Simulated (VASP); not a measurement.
# ScAl2Sb2As (Cmmm) in VASP: notebook

Runs on ScAl2Sb2As. Level: PBE. Tasks: relaxation of cell and atoms, single point.

All numbers are computed with VASP 6.6.1; they aren't measurements. Logs are shortened: lines on timing, memory, paths and dates and some standing lists are left out, and cuts for length are marked.

## (1) The cell of the first run

The structure is orthorhombic, space group Cmmm (No. 65). The conventional cell has a = 5.791 Å, b = 7.421 Å, c = 6.032 Å, α = 90.00°, β = 90.00°, γ = 90.00°. Within 3.5 Å of Sc (site symmetry mmm) lie 6 Al at 2.64 to 3.09 Å and 2 As at 3.02 Å. Al (site symmetry m2m) has 1 Al at 2.14 Å and 1 Sc at 2.64 Å within 2.8 Å. Sb (site symmetry 2/m) has 2 As at 2.35 Å and 2 Sb at 2.90 Å within 3.1 Å. As (site symmetry mmm) has 4 Sb at 2.35 Å and 2 Sc at 3.02 Å within 3.1 Å.

The cell was generated, and may not be a known phase.

## (2) Relaxation of cell and atoms, PBE

The input, INCAR:

```
ALGO = Normal
EDIFF = 1E-6
EDIFFG = -0.04
ENCUT = 600
GGA = PE
IBRION = 2
ISIF = 3
ISMEAR = 0
LASPH = T
LCHARG = F
LREAL = F
LWAVE = F
NELM = 80
NSW = 90
PREC = Accurate
SIGMA = 0.1
```

The input, KPOINTS:

```
k-points
0
Gamma
  4 4 4
```

The input, POSCAR:

```
ScAl2Sb2As
1.0
    2.8955088900     -3.7106765200      0.0000000000
    2.8955088900      3.7106765200      0.0000000000
    0.0000000000      0.0000000000      6.0316501100
Sc Al Sb As
1 2 2 1
Direct
    0.0000000000      0.0000000000      0.5000000000
    0.6441850100      0.3558149900      0.5000000000
    0.3558149900      0.6441850100      0.5000000000
    0.0000000000      0.5000000000      0.0000000000
    0.5000000000      0.0000000000      0.0000000000
    0.0000000000      0.0000000000      0.0000000000
```

Potentials or basis: VASP PAW PBE potentials, release 64 (Sc_sv, Al, Sb, As).

Command:

```console
$ cat potpaw_PBE.64/Sc_sv/POTCAR potpaw_PBE.64/Al/POTCAR potpaw_PBE.64/Sb/POTCAR potpaw_PBE.64/As/POTCAR > POTCAR
$ mpirun -np 1 vasp_std > vasp.out
```

OUTCAR:

```text
EDIFF = 1E-6
   EDIFFG = -0.04
   ENCUT = 600
   GGA = PE
   IBRION = 2
   ISIF = 3
   ISMEAR = 0
   LASPH = T
   LREAL = F
   NELM = 80
   NSW = 90
   PREC = Accurate

 ion  position               nearest neighbor table
   1  0.000  0.000  0.500-   2 2.64   3 2.64   6 3.02   6 3.02   2 3.09   3 3.09   2 3.09   3 3.09

   2  0.644  0.356  0.500-   3 2.14   1 2.64   1 3.09   1 3.09   3 3.29   3 3.29   4 3.44   5 3.44
                             4 3.44   5 3.44
   3  0.356  0.644  0.500-   2 2.14   1 2.64   1 3.09   1 3.09   2 3.29   2 3.29   4 3.44   5 3.44
                             4 3.44   5 3.44
   4  0.000  0.500  0.000-   6 2.35   6 2.35   5 2.90   5 2.90   2 3.44   3 3.44   2 3.44   3 3.44
                             5 3.71   5 3.71
   5  0.500  0.000  0.000-   6 2.35   6 2.35   4 2.90   4 2.90   2 3.44   3 3.44   2 3.44   3 3.44
                             4 3.71   4 3.71
   6  0.000  0.000  0.000-   4 2.35   5 2.35   4 2.35   5 2.35   1 3.02   1 3.02

  LATTYP: Found a base centered orthorhombic cell.
 ALAT       =     5.7910177800
 B/A-ratio  =     1.2815282774
 C/A-ratio  =     1.0415526837

  Lattice vectors:

 A1 = (   2.8955088900,  -3.7106765200,   0.0000000000)
 A2 = (   2.8955088900,   3.7106765200,   0.0000000000)
 A3 = (   0.0000000000,   0.0000000000,   6.0316501100)

Analysis of symmetry for initial positions (statically):
=====================================================================
 Subroutine PRICEL returns:
 Original cell was already a primitive cell.

 Routine SETGRP: Setting up the symmetry group for a
 base centered orthorhombic supercell.

 Subroutine GETGRP returns: Found  8 space group operations
 (whereof  8 operations were pure point group operations)
 out of a pool of  8 trial point group operations.

The static configuration has the point symmetry D_2h.

Analysis of symmetry for dynamics (positions and initial velocities):
=====================================================================
 Subroutine PRICEL returns:
 Original cell was already a primitive cell.

 Routine SETGRP: Setting up the symmetry group for a
 base centered orthorhombic supercell.

 Subroutine GETGRP returns: Found  8 space group operations
 (whereof  8 operations were pure point group operations)
 out of a pool of  8 trial point group operations.

The dynamic configuration has the point symmetry D_2h.

 Subroutine INISYM returns: Found  8 space group operations
 (whereof  8 operations are pure point group operations),
 and found     1 'primitive' translations

----------------------------------------------------------------------------------------

                                     Primitive cell

  volume of cell :     129.6117

  direct lattice vectors                    reciprocal lattice vectors
     2.895508890 -3.710676520  0.000000000     0.172681217 -0.134746318  0.000000000
     2.895508890  3.710676520  0.000000000     0.172681217  0.134746318  0.000000000
     0.000000000  0.000000000  6.031650110     0.000000000  0.000000000  0.165792110

  length of vectors
     4.706707126  4.706707126  6.031650110     0.219032813  0.219032813  0.165792110

  position of ions in fractional coordinates (direct lattice)
     0.000000000  0.000000000  0.500000000
     0.644185010  0.355814990  0.500000000
     0.355814990  0.644185010  0.500000000
     1.000000000  0.500000000  0.000000000
     0.500000000  1.000000000  0.000000000
     0.000000000  0.000000000  0.000000000

  ion indices of the primitive-cell ions
   primitive index   ion index
                 1           1
                 2           2
                 3           3
                 4           4
                 5           5
                 6           6

----------------------------------------------------------------------------------------

 KPOINTS: k-points

Automatic generation of k-mesh.
 Grid dimensions read from file:
 generate k-points for:    4    4    4

 Generating k-lattice:

  Cartesian coordinates                     Fractional coordinates (reciprocal lattice)
     0.043170304 -0.033686580  0.000000000     0.250000000 -0.000000000  0.000000000
     0.043170304  0.033686580  0.000000000    -0.000000000  0.250000000  0.000000000
     0.000000000  0.000000000  0.041448028     0.000000000  0.000000000  0.250000000

  Length of vectors
     0.054758203  0.054758203  0.041448028

  Shift w.r.t. Gamma in fractional coordinates (k-lattice)
     0.000000000  0.000000000  0.000000000

 Subroutine IBZKPT returns following result:
 ===========================================

 Found     21 irreducible k-points:

 Following reciprocal coordinates:
            Coordinates               Weight
  0.000000  0.000000  0.000000      1.000000
  0.250000  0.000000  0.000000      4.000000
  0.500000  0.000000  0.000000      2.000000
  0.250000  0.250000  0.000000      2.000000
  0.500000  0.250000  0.000000      4.000000
 -0.250000  0.250000  0.000000      2.000000
[... 13 lines left out ...]
 -0.250000  0.250000  0.500000      2.000000
  0.500000  0.500000  0.500000      1.000000
   k-points           NKPTS =     21   k-points in BZ     NKDIM =     21   number of bands    NBANDS=     20
   number of dos      NEDOS =    301   number of ions     NIONS =      6
   total plane-waves  NPLWV =  76800
   dimension x,y,z NGX =    40 NGY =   40 NGZ =   48
   dimension x,y,z NGXF=    80 NGYF=   80 NGZF=   96
   ions per type =               1   2   2   1
   NGX,Y,Z   is equivalent  to a cutoff of  14.13, 14.13, 13.23 a.u.
   NGXF,Y,Z  is equivalent  to a cutoff of  28.26, 28.26, 26.46 a.u.
 SYSTEM =  unknown system
   PREC   = accura    normal or accurate (medium, high low for compatibility)
   ISTART =      0    job   : 0-new  1-cont  2-samecut
   ICHARG =      2    charge: 1-file 2-atom 10-const
   ISPIN  =      1    spin polarized calculation?
   LNONCOLLINEAR =      F non collinear calculations
   LSORBIT =      F    spin-orbit coupling
   LASPH  =      T    aspherical Exc in radial PAW
   ENCUT  =  600.0 eV  44.10 Ry    6.64 a.u.   9.40  9.40 12.05*2*pi/ulx,y,z
   NELM   =     80;   NELMIN=  2; NELMDL= -5     # of ELM steps
   EDIFF  = 0.1E-05   stopping-criterion for ELM
   LREAL  =      F    real-space projection
   EDIFFG = -.4E-01   stopping-criterion for IOM
   NSW    =     90    number of steps for IOM
   IBRION =      2    ionic relax: 0-MD 1-quasi-New 2-CG
   NFREE  =      1    steps in history (QN), initial steepest desc. (CG)
   ISIF   =      3    stress and relaxation
   ISYM   =      2    0-nonsym 1-usesym 2-fastsym
   POTIM  = 0.5000    time-step for ionic-motion
   TEBEG  =    0.0;   TEEND  =   0.0 temperature during run
   PSTRESS=    0.0 pullay stress
   NELECT =      32.0000    total number of electrons
   NUPDOWN=      -1.0000    fix difference up-down
   EMIN   =  10.00;   EMAX   =-10.00  energy-range for DOS
   EFERMI =   0.00;   METHOD = LEGACY
   ISMEAR =     0;   SIGMA  =   0.10  broadening in eV -4-tet -1-fermi 0-gaus
   EFERMI_NEDOS =   21; number of points for ismear=-14 and -15
   IALGO  =     38    algorithm
   IMIX   =      4    mixing-type and parameters
     AMIX     =   0.40;   BMIX     =  1.00
     AMIX_MAG =   1.60;   BMIX_MAG =  1.00
  volume/ion in A,a.u.               =      21.60       145.78
  Fermi-wavevector in a.u.,A,eV,Ry     =   1.027015  1.940777 14.350878  1.054760
  Thomas-Fermi vector in A             =   2.160938
   LORBIT       =      0    0 simple, 1 ext, 2 COOP (PROOUT), +10 PAW based schemes
   GGA     = PE    functional components
   LHFCALC =     F    Hartree Fock is set to
   AEXX    =    0.0000 exact exchange contribution
   IVDW    =     0    specifies the selected vdW correction
   LEPSILON=     F    determine dielectric tensor
   LRPA    =     F    only Hartree local field effects (RPA)
 conjugate gradient relaxation of ions
 non-spin polarized calculation
 Gauss-broadening in eV      SIGMA  =   0.10
  energy-cutoff  :      600.00
  volume of cell :      129.61
 maximum number of plane-waves:      4356
 NGX is ok and might be reduce to    40

--------------------------------------- Ionic step        1  -------------------------------------------

 number of electron      32.0000002 magnetization

 Free energy of the ion-electron system (eV)
  ---------------------------------------------------
  ext. energy  EPLUGINS =         0.00000000
  ---------------------------------------------------
  free energy    TOTEN  =       -20.75028865 eV

  energy without entropy =      -20.72324243  energy(sigma->0) =      -20.73676554

 E-fermi :   7.4004     XC(G=0): -10.0766

 val. band max:        7.3906048959   @ k =   0.5000   0.0000   0.2500
 cond. band min:       7.4067737188   @ k =  -0.2500   0.2500   0.2500
 fundamental gap:      0.0161688228
 Fermi energy:         7.4004039678

 k-point     1 :       0.0000    0.0000    0.0000
  band No.  band energies     occupation
      1     -42.3018      2.00000
      2     -21.1332      2.00000
      3     -20.8921      2.00000
      4     -20.8719      2.00000
      5      -8.3130      2.00000
      6      -1.1972      2.00000
[... 12 lines left out ...]
     19       8.0279      0.00000
[... 572 lines left out ...]
  FREE ENERGIE OF THE ION-ELECTRON SYSTEM (eV)
  ---------------------------------------------------
  free  energy   TOTEN  =       -24.9340584714 eV

  energy  without entropy=      -24.8979006144  energy(sigma->0) =      -24.91597954

 E-fermi :   4.7117     XC(G=0):  -9.0293

 val. band max:        4.7010077864   @ k =   0.2500   0.0000   0.0000
 cond. band min:       4.7141501507   @ k =   0.5000   0.2500   0.0000
 fundamental gap:      0.0131423643
 Fermi energy:         4.7116834677

 k-point     1 :       0.0000    0.0000    0.0000
  band No.  band energies     occupation
      1     -45.8999      2.00000
      2     -24.5255      2.00000
      3     -24.4811      2.00000
      4     -24.4647      2.00000
      5      -7.8776      2.00000
      6      -3.1386      2.00000
[... 12 lines left out ...]
     19       5.4268      0.00000
[... 444 lines left out ...]
      4     -24.4653      2.00000
      5      -6.6904      2.00000
      6      -5.8860      2.00000
[... 12 lines left out ...]
     19       5.4032      0.00000
     20       5.5508      0.00000

[... ionic steps 4 to 16 ...]

--------------------------------------- Ionic step       17  -------------------------------------------

 number of electron      32.0000005 magnetization

------------------------ aborting loop because EDIFF is reached ----------------------------------------

  FORCE on cell =-STRESS in cart. coord.  units (eV):
  Direction    XX          YY          ZZ          XY          YZ          ZX
  --------------------------------------------------------------------------------------
  -------------------------------------------------------------------------------------
  Total        0.1772975      0.0926085      0.0983723     -0.0000000      0.0000000      0.0000000
  in kB        1.8492541      0.9659286      1.0260456     -0.0000000      0.0000000      0.0000000
  external PRESSURE =       1.2804094 kB  Pullay stress =       0.0000000 kB
[... 65 lines left out ...]
  energy  without entropy=      -25.9682892203  energy(sigma->0) =      -25.97511485

--------------------------------------- Ionic step       19  -------------------------------------------

 number of electron      32.0000006 magnetization

 Free energy of the ion-electron system (eV)
  ---------------------------------------------------
  ext. energy  EPLUGINS =         0.00000000
  ---------------------------------------------------
  free energy    TOTEN  =       -25.98229391 eV

  energy without entropy =      -25.96866654  energy(sigma->0) =      -25.97548022

 E-fermi :   5.5350     XC(G=0):  -9.4120

 val. band max:        5.4634995199   @ k =  -0.2500   0.2500   0.0000
 cond. band min:       5.5627101443   @ k =   0.0000   0.0000   0.5000
 fundamental gap:      0.0992106243
 Fermi energy:         5.5349751683

 k-point     1 :       0.0000    0.0000    0.0000
  band No.  band energies     occupation
      1     -44.6228      2.00000
      2     -23.3167      2.00000
      3     -23.2900      2.00000
      4     -23.1708      2.00000
      5      -6.8720      2.00000
      6      -3.0128      2.00000
[... 12 lines left out ...]
     19       6.2987      0.00000
[... 492 lines left out ...]
  FREE ENERGIE OF THE ION-ELECTRON SYSTEM (eV)
  ---------------------------------------------------
  free  energy   TOTEN  =       -25.9822939054 eV

  energy  without entropy=      -25.9686665445  energy(sigma->0) =      -25.97548022

 reached required accuracy - stopping structural energy minimisation
```

Wall time 8.5 min (1 thread of Intel Xeon 6975P-C (Granite Rapids), shared host); peak memory 0.34 GiB.

What came out:

| Property | Result |
| --- | --- |
| Free energy | -25.9823 eV |
| Relaxed volume | 25.67 Å³/atom |
| Relaxed cell | a = 5.716 Å, b = 5.716 Å, c = 5.081 Å, α = 90.00°, β = 90.00°, γ = 111.93° |
| Space group after relaxing (to 0.1 Å) | Cmmm (No. 65) |
| Energy gained by relaxing | 872.0 meV/atom |
| Ionic steps | 19 |
| Pressure after relaxing | 0.0 GPa |
| Largest force after relaxing | 0.040 eV/Å |
| Band gap on the k mesh | zero (bands 16 and 17 overlap by 0.97 eV) |

Forces in eV/Å, atoms in the order of the input:
```
Sc   0.000  0.000  0.000
Al   0.000  0.040  0.000
Al   0.000 -0.040  0.000
Sb   0.000  0.000  0.000
Sb   0.000  0.000  0.000
As   0.000  0.000  0.000
```

Step by step:
```tsv
step	energy change (eV)	largest force (eV/Å)	pressure (GPa)	volume (Å³)
1	0.0000	3.4636	24.34	129.61
2	-3.6420	0.0143	-7.75	196.33
3	-4.1838	0.1445	-3.14	166.84
4	-4.1957	0.1280	-4.27	171.36
5	-4.1971	0.1347	-3.98	170.11
6	-4.9571	0.2211	-1.66	157.84
7	-5.1323	0.4407	0.80	151.40
8	-5.1362	0.4851	1.59	149.72
9	-5.1374	0.4721	1.33	150.26
10	-5.1814	0.3967	0.26	153.63
11	-5.1835	0.3860	0.00	154.52
12	-5.2019	0.2997	-0.34	155.11
13	-5.2137	0.1276	-0.85	156.13
14	-5.2238	0.0595	-0.38	154.72
15	-5.2269	0.0068	0.03	153.55
16	-5.2302	0.0179	0.07	153.58
17	-5.2316	0.0452	0.13	153.61
18	-5.2317	0.0479	0.14	153.61
19	-5.2320	0.0396	-0.01	154.02
```

Final structure:
```cif
data_structure
_symmetry_space_group_name_H-M 'P 1'
_symmetry_Int_Tables_number 1
_cell_length_a 5.7164
_cell_length_b 5.7164
_cell_length_c 5.0812
_cell_angle_alpha 90.000
_cell_angle_beta 90.000
_cell_angle_gamma 111.933
_cell_volume 154.02
loop_
_atom_site_label
_atom_site_type_symbol
_atom_site_fract_x
_atom_site_fract_y
_atom_site_fract_z
_atom_site_occupancy
Sc1 Sc 0.00000 0.00000 0.50000 1
Al1 Al 0.64658 0.35342 0.50000 1
Al2 Al 0.35342 0.64658 0.50000 1
Sb1 Sb 0.00000 0.50000 0.00000 1
Sb2 Sb 0.50000 0.00000 0.00000 1
As1 As 0.00000 0.00000 0.00000 1
```

Caveat: the volume moved by over 15 % at a fixed basis, so the end points are rough; spin-orbit coupling is left out, which moves the levels of the heavy elements.

## (3) Single point, PBE

This run uses another cell than the first one, of 25.45 Å³/atom.

The input, INCAR:

```
SYSTEM = ScAl2Sb2As
ALGO = Normal ; EDIFF = 1E-6
ENCUT = 520 ; GGA = PE
ISIF = 2 ; ISMEAR = 0
LASPH = .True. ; LCHARG = .False.
LREAL = .False. ; LWAVE = .False.
NBANDS = 25 ; NELM = 60
PREC = Accurate ; SIGMA = 0.1
```

The input, KPOINTS:

```
k-points
0
Gamma
  8 8 8
  0 0 0
```

The input, POSCAR:

```
ScAl2Sb2As
1.0
    3.2014135642     -4.6362136868      0.0000000000
    3.2014135642      4.6362136868      0.0000000000
    0.0000000000      0.0000000000      5.1442913723
Sc Al Sb As
1 2 2 1
Direct
    0.0000000000      0.0000000000      0.5000000000
    0.6488828003      0.3511171997      0.5000000000
    0.3511171997      0.6488828003      0.5000000000
    0.0000000000      0.5000000000      0.0000000000
    0.5000000000      0.0000000000      0.0000000000
    0.0000000000      0.0000000000      0.0000000000
```

Potentials or basis: VASP PAW PBE potentials, release 64 (Sc_sv, Al, Sb, As).

Command:

```console
$ cat potpaw_PBE.64/Sc_sv/POTCAR potpaw_PBE.64/Al/POTCAR potpaw_PBE.64/Sb/POTCAR potpaw_PBE.64/As/POTCAR > POTCAR
$ mpirun -np 1 vasp_std > vasp.out
```

It took 3.6 min on 1 thread of Intel Xeon 6975P-C (Granite Rapids), shared host; peak memory 0.58 GiB.

Results (log left out):

- Free energy: -26.0407 eV
- Pressure: 0.1 GPa
- Band gap on the k mesh: zero (bands 16 and 17 overlap by 1.47 eV)

Stress tensor (GPa, compression positive):
```
0.03 0.00 0.00
0.00 0.05 0.00
0.00 0.00 0.15
```

Levels at points of the mesh, in eV from the Fermi level:
| k point | band 13 | band 14 | band 15 | band 16 | band 17 | band 18 | band 19 | band 20 |
| --- | --- | --- | --- | --- | --- | --- | --- | --- |
| (0.00, 0.00, 0.00) | -1.37 | -0.50 | -0.48 | -0.10 | 0.31 | 0.55 | 0.66 | 0.96 |
| (0.50, 0.00, 0.00) | -2.12 | -1.25 | -0.76 | -0.63 | -0.46 | 0.22 | 0.45 | 0.75 |
| (0.50, 0.50, 0.00) | -1.30 | -0.82 | -0.70 | -0.40 | -0.34 | -0.27 | 0.42 | 0.95 |
| (0.00, 0.00, 0.50) | -2.93 | -2.42 | -1.79 | 0.00 | 0.90 | 1.15 | 1.70 | 1.81 |
| (0.50, 0.00, 0.50) | -1.52 | -1.32 | -0.81 | -0.77 | 0.16 | 0.45 | 1.73 | 1.76 |
| (0.50, 0.50, 0.50) | -0.98 | -0.88 | -0.85 | -0.22 | -0.21 | 0.81 | 1.76 | 1.82 |

Caveat: spin-orbit coupling is left out, which moves the levels of the heavy elements.

The gap in the log of VASP goes by the Fermi energy; the results here count the filled bands.